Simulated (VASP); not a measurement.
# SiC (F-43m) in VASP: further runs

Runs on SiC. Level: PBE+D3(BJ). Tasks: relaxation of cell and atoms.

All numbers are computed with VASP 6.6.1; they aren't measurements. Logs are shortened: lines on timing, memory, paths and dates and some standing lists are left out, and cuts for length are marked.

## 1. The cell of the first run

The structure is cubic, space group F-43m (No. 216). Conventional cell: a = 4.193 Å, b = 4.193 Å, c = 4.193 Å, α = 90.00°, β = 90.00°, γ = 90.00°. Within 2.4 Å of Si (site symmetry -43m) lie 4 C at 1.82 Å. Within 2.4 Å of C (site symmetry -43m) lie 4 Si at 1.82 Å.

## 2. Relaxation of cell and atoms, PBE+D3(BJ), target pressure 30 GPa, at which the enthalpy is minimised

File INCAR:

```
ALGO = Normal ; EDIFF = 1E-7
EDIFFG = -0.004 ; ENCUT = 600
GGA = PE ; GGA_COMPAT = F
IBRION = 2 ; ISIF = 3
ISMEAR = 0 ; IVDW = 12
LASPH = T ; LCHARG = F
LREAL = F ; LWAVE = F
NELM = 120 ; NELMIN = 4
NSW = 70 ; PREC = Accurate
PSTRESS = 300.0 ; SIGMA = 0.02
```

File KPOINTS:

```
k-points
0
Gamma
  16 16 16
```

File POSCAR:

```
SiC
1.0
    0.0000000000      2.0962708361      2.0962708361
    2.0962708361      0.0000000000      2.0962708361
    2.0962708361      2.0962708361      0.0000000000
Si C
1 1
Direct
    0.0000000000      0.0000000000      0.0000000000
    0.2500000000      0.2500000000      0.2500000000
```

Potentials or basis: VASP PAW PBE potentials, release 64 (Si, C).

Command:

```bash
> cat potpaw_PBE.64/Si/POTCAR potpaw_PBE.64/C/POTCAR > POTCAR
> mpirun -np 1 vasp_std > vasp.out
```

OUTCAR:

```text
EDIFF = 1E-7
   EDIFFG = -0.004
   ENCUT = 600
   GGA = PE
   IBRION = 2
   ISIF = 3
   ISMEAR = 0
   IVDW = 12
   LASPH = T
   LREAL = F
   NELM = 120
   NELMIN = 4
   NSW = 70
   PREC = Accurate
   PSTRESS = 300.0
 IVDW          = 12

 ion  position               nearest neighbor table
   1  0.000  0.000  0.000-   2 1.82   2 1.82   2 1.82   2 1.82
   2  0.250  0.250  0.250-   1 1.82   1 1.82   1 1.82   1 1.82

  LATTYP: Found a face centered cubic cell.
 ALAT       =     4.1925416722

  Lattice vectors:

 A1 = (   0.0000000000,   2.0962708361,   2.0962708361)
 A2 = (   2.0962708361,   0.0000000000,   2.0962708361)
 A3 = (   2.0962708361,   2.0962708361,   0.0000000000)

Analysis of symmetry for initial positions (statically):
=====================================================================
 Subroutine PRICEL returns:
 Original cell was already a primitive cell.

 Routine SETGRP: Setting up the symmetry group for a
 face centered cubic supercell.

 Subroutine GETGRP returns: Found 24 space group operations
 (whereof 24 operations were pure point group operations)
 out of a pool of 48 trial point group operations.

The static configuration has the point symmetry T_d .

Analysis of symmetry for dynamics (positions and initial velocities):
=====================================================================
 Subroutine PRICEL returns:
 Original cell was already a primitive cell.

 Routine SETGRP: Setting up the symmetry group for a
 face centered cubic supercell.

 Subroutine GETGRP returns: Found 24 space group operations
 (whereof 24 operations were pure point group operations)
 out of a pool of 48 trial point group operations.

The dynamic configuration has the point symmetry T_d .

 Subroutine INISYM returns: Found 24 space group operations
 (whereof 24 operations are pure point group operations),
 and found     1 'primitive' translations

----------------------------------------------------------------------------------------

                                     Primitive cell

  volume of cell :      18.4235

  direct lattice vectors                    reciprocal lattice vectors
     0.000000000  2.096270836  2.096270836    -0.238518798  0.238518798  0.238518798
     2.096270836  0.000000000  2.096270836     0.238518798 -0.238518798  0.238518798
     2.096270836  2.096270836  0.000000000     0.238518798  0.238518798 -0.238518798

  length of vectors
     2.964574647  2.964574647  2.964574647     0.413126677  0.413126677  0.413126677

  position of ions in fractional coordinates (direct lattice)
[... 67 lines left out ...]
   NGX,Y,Z   is equivalent  to a cutoff of  13.46, 13.46, 13.46 a.u.
   NGXF,Y,Z  is equivalent  to a cutoff of  26.92, 26.92, 26.92 a.u.
 SYSTEM =  unknown system
   PREC   = accura    normal or accurate (medium, high low for compatibility)
   ISTART =      0    job   : 0-new  1-cont  2-samecut
   ICHARG =      2    charge: 1-file 2-atom 10-const
   ISPIN  =      1    spin polarized calculation?
   LNONCOLLINEAR =      F non collinear calculations
   LSORBIT =      F    spin-orbit coupling
   LASPH  =      T    aspherical Exc in radial PAW
   ENCUT  =  600.0 eV  44.10 Ry    6.64 a.u.   5.92  5.92  5.92*2*pi/ulx,y,z
   NELM   =    120;   NELMIN=  4; NELMDL= -5     # of ELM steps
   EDIFF  = 0.1E-06   stopping-criterion for ELM
   LREAL  =      F    real-space projection
   EDIFFG = -.4E-02   stopping-criterion for IOM
   NSW    =     70    number of steps for IOM
   IBRION =      2    ionic relax: 0-MD 1-quasi-New 2-CG
   NFREE  =      1    steps in history (QN), initial steepest desc. (CG)
   ISIF   =      3    stress and relaxation
   ISYM   =      2    0-nonsym 1-usesym 2-fastsym
   POTIM  = 0.5000    time-step for ionic-motion
   TEBEG  =    0.0;   TEEND  =   0.0 temperature during run
   PSTRESS=  300.0 pullay stress
   NELECT =       8.0000    total number of electrons
   NUPDOWN=      -1.0000    fix difference up-down
   EMIN   =  10.00;   EMAX   =-10.00  energy-range for DOS
   EFERMI =   0.00;   METHOD = LEGACY
   ISMEAR =     0;   SIGMA  =   0.02  broadening in eV -4-tet -1-fermi 0-gaus
   EFERMI_NEDOS =   21; number of points for ismear=-14 and -15
   IALGO  =     38    algorithm
   IMIX   =      4    mixing-type and parameters
     AMIX     =   0.40;   BMIX     =  1.00
     AMIX_MAG =   1.60;   BMIX_MAG =  1.00
  volume/ion in A,a.u.               =       9.21        62.16
  Fermi-wavevector in a.u.,A,eV,Ry     =   1.239693  2.342680 20.909956  1.536838
  Thomas-Fermi vector in A             =   2.374165
   LORBIT       =      0    0 simple, 1 ext, 2 COOP (PROOUT), +10 PAW based schemes
   GGA     = PE    functional components
   LHFCALC =     F    Hartree Fock is set to
   AEXX    =    0.0000 exact exchange contribution
   IVDW    =    12    specifies the selected vdW correction
   LEPSILON=     F    determine dielectric tensor
   LRPA    =     F    only Hartree local field effects (RPA)
 conjugate gradient relaxation of ions
 non-spin polarized calculation
 Gauss-broadening in eV      SIGMA  =   0.02
  energy-cutoff  :      600.00
  volume of cell :       18.42
 maximum number of plane-waves:       636
   NGX = 11   NGY = 11   NGZ = 11

--------------------------------------- Ionic step        1  -------------------------------------------

 number of electron       8.0000000 magnetization

 Free energy of the ion-electron system (eV)
  ---------------------------------------------------
  ext. energy  EPLUGINS =         0.00000000
  ---------------------------------------------------
  free energy    TOTEN  =       -14.80338808 eV

  energy without entropy =      -14.80338808  energy(sigma->0) =      -14.80338808

------------------------ aborting loop because EDIFF is reached ----------------------------------------

 Edisp (eV)   -0.67654

 E8    (eV) :    -0.2539
[... 75 lines left out ...]
--------------------------------------- Ionic step        3  -------------------------------------------

 number of electron       8.0000000 magnetization

 Free energy of the ion-electron system (eV)
  ---------------------------------------------------
  ext. energy  EPLUGINS =         0.00000000
  ---------------------------------------------------
  free energy    TOTEN  =       -14.79946566 eV

  energy without entropy =      -14.79946566  energy(sigma->0) =      -14.79946566

 E-fermi :   9.6327     XC(G=0): -11.8750

 val. band max:        9.4737423968   @ k =   0.0000   0.0000   0.0000
 cond. band min:      10.7129341900   @ k =   0.5000   0.5000   0.0000
 fundamental gap:      1.2391917932
 Fermi energy:         9.6326507230

 k-point     1 :       0.0000    0.0000    0.0000
  band No.  band energies     occupation
      1      -6.8773      2.00000
      2       9.4737      2.00000
      3       9.4737      2.00000
      4       9.4737      2.00000
      5      17.0966      0.00000
      6      17.6474      0.00000
      7      17.6474      0.00000
      8      17.6474      0.00000
[... 243 lines left out ...]
 k-point    24 :      -0.0625    0.0625    0.0000
  band No.  band energies     occupation
      1      -6.6542      2.00000
      2       8.5568      2.00000
      3       9.0433      2.00000
      4       9.4595      2.00000
      5      17.2411      0.00000
      6      17.7407      0.00000
      7      17.7851      0.00000
      8      18.3672      0.00000

 [... further k-points ...]

------------------------ aborting loop because EDIFF is reached ----------------------------------------

 Edisp (eV)   -0.67719

 E8    (eV) :    -0.2541
[... 29 lines left out ...]
  energy  without entropy=      -15.4766585043  energy(sigma->0) =      -15.47665850

  enthalpy is  TOTEN    =       -12.0302373085 eV   P V=        3.4464211959

 reached required accuracy - stopping structural energy minimisation
```

OSZICAR:

```text
N       E                     dE             d eps       ncg     rms          rms(c)
DAV:   1     0.720540450273E+01    0.72054E+01   -0.46501E+03  2424   0.967E+02
DAV:   2    -0.166451959497E+02   -0.23851E+02   -0.22670E+02  3352   0.117E+02
DAV:   3    -0.170072666578E+02   -0.36207E+00   -0.36207E+00  2720   0.181E+01
[... 21 lines left out ...]
DAV:   2    -0.147994693315E+02    0.11057E-04   -0.24524E-05  2696   0.341E-02    0.154E-02
DAV:   3    -0.147994664694E+02    0.28621E-05   -0.42347E-06  3136   0.143E-02    0.356E-03
DAV:   4    -0.147994658320E+02    0.63744E-06   -0.43901E-07  2440   0.436E-03    0.154E-03
DAV:   5    -0.147994657107E+02    0.12125E-06   -0.15125E-08  1256   0.101E-03    0.945E-04
DAV:   6    -0.147994656576E+02    0.53116E-07   -0.18484E-09  1176   0.446E-04
   3 F= -.12030237E+02 E0= -.12030237E+02  d E =-.163874E-04
```

Run time: 27 s. Hardware: 1 thread of Intel Xeon 8481C, shared host; peak memory 0.16 GiB.

What came out:

| Item | Value |
| --- | --- |
| Free energy | -15.4767 eV |
| Relaxed volume | 9.20 Å³/atom |
| Relaxed cell | a = 2.964 Å, b = 2.964 Å, c = 2.964 Å, α = 60.00°, β = 60.00°, γ = 60.00° |
| Space group after relaxing (to 0.1 Å) | F-43m (No. 216) |
| Energy change on relaxing (the run minimises the enthalpy) | +1.6 meV/atom |
| Ionic steps | 3 |
| Pressure after relaxing | 30.0 GPa |
| Band gap on the k mesh | 1.24 eV (least direct gap 4.65 eV) |
| Dispersion energy per atom | -0.339 eV |

The path:
```tsv
step	energy change (eV)	largest force (eV/Å)	pressure (GPa)	volume (Å³)
1	0.0000	0.0000	29.70	18.42
2	0.0085	0.0000	30.52	18.38
3	0.0033	0.0000	30.02	18.41
```

Final structure:
```
Si C
1.0
     0.00000    2.09560    2.09560
     2.09560    0.00000    2.09560
     2.09560    2.09560    0.00000
Si C
1 1
Direct
  0.00000 0.00000 0.00000
  0.25000 0.25000 0.25000
```

Caveat: the cell is relaxed towards a set pressure, so the run minimises the enthalpy, not the energy. A k mesh can miss the band edges.

(Continued in part 2 of 2.)
